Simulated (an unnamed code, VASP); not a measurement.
# BN: VASP beside the unnamed code

The input INCAR:

```
SYSTEM = BN
PREC = Accurate ; ENCUT = 600
EDIFF = 1E-7 ; ISMEAR = -1
SIGMA = 0.1 ; LREAL = .FALSE.
LASPH = .TRUE. ; NELM = 120
ALGO = Normal ; ISIF = 3
LWAVE = .FALSE. ; LCHARG = .FALSE.
IBRION = 2 ; NSW = 60
EDIFFG = -0.005 ; GGA_COMPAT = .FALSE.
NELMIN = 4
```

File KPOINTS:

```
Automatic mesh
0
G
  15 15 15
  0 0 0
```

The input POSCAR:

```
BN
1.0
    0.0000000000      2.1544346900      2.1544346900
    2.1544346900      0.0000000000      2.1544346900
    2.1544346900      2.1544346900      0.0000000000
B N
1 1
Direct
    0.0000000000      0.0000000000      0.0000000000
    0.2500000000      0.2500000000      0.2500000000
```

Input for the unnamed code:

```yaml
crystal:
  lattice:
    - [0.0, 2.15443469, 2.15443469]
    - [2.15443469, 0.0, 2.15443469]
    - [2.15443469, 2.15443469, 0.0]
  atoms:
    - { symbol: B, position: [0.0, 0.0, 0.0] }
    - { symbol: "N", position: [0.25, 0.25, 0.25] }
kpoints:
  mp_grid: { grid: [15, 15, 15] }
scf:
  occupations: { method: fermi_dirac, width: 0.1 }
hamiltonian:
  xc: lda
  pseudopotentials: { kind: paw }
output:
  forces: true
  stress: true
  write_density: true
  write_potential: true
  elf: true
  volumetric_format: npy
relax:
  f_tol: 0.005
  max_steps: 40
  cell: {}
```

Alike in both runs: task relaxation of cell and atoms; functional LDA; k mesh 15 × 15 × 15; occupations fermi-dirac, width 0.1 eV; no spin polarisation.

```csv
,VASP,unnamed code
version,VASP 6.6.1,unnamed code
potentials or method,"VASP PAW LDA potentials, release 64 (B, N)","PAW with the unnamed code's default frozen-core files, scalar-relativistic"
plane-wave cutoff (eV),600,420
valence electrons in the cell,8,8
```

The unnamed code gave:

| Item | Value |
| --- | --- |
| gap on the k mesh at the Fermi level, each at its own relaxed structure (eV) | 4.45 |
| relaxed volume (Å³/atom) | 5.74 |
| relaxed length of the cell vector where the two differ most in proportion (Å) | 2.532 |

What did VASP give for the same quantities?

gap on the k mesh at the Fermi level, each at its own relaxed structure (eV): 4.43; relaxed volume (Å³/atom): 5.75; relaxed length of the cell vector where the two differ most in proportion (Å): 2.534.

LDA's correlation is that of Perdew and Zunger in VASP and of Perdew and Wang (1992) in the unnamed code.

Noted on VASP's run: the volume moved by over 15 %.

How long it took:

|  | VASP | unnamed code |
| --- | --- | --- |
| wall time | not given | 27 s |
| run on | 1 core | 1 thread |
| processor | Intel Xeon 8259CL | AMD EPYC (Zen 3) |
| launch command | `mpirun -np 1 vasp_std > vasp.out` | `dft run input.yaml --threads 1 --pin off --max-ram 2048MiB --backend cpu --events-out ev --progress --plain --runs-dir out` |

Each time is that of a single run on a host shared with other jobs, which can slow it. The unnamed code's time covers its whole relaxation, of 10 steps. The unnamed code was a development build.
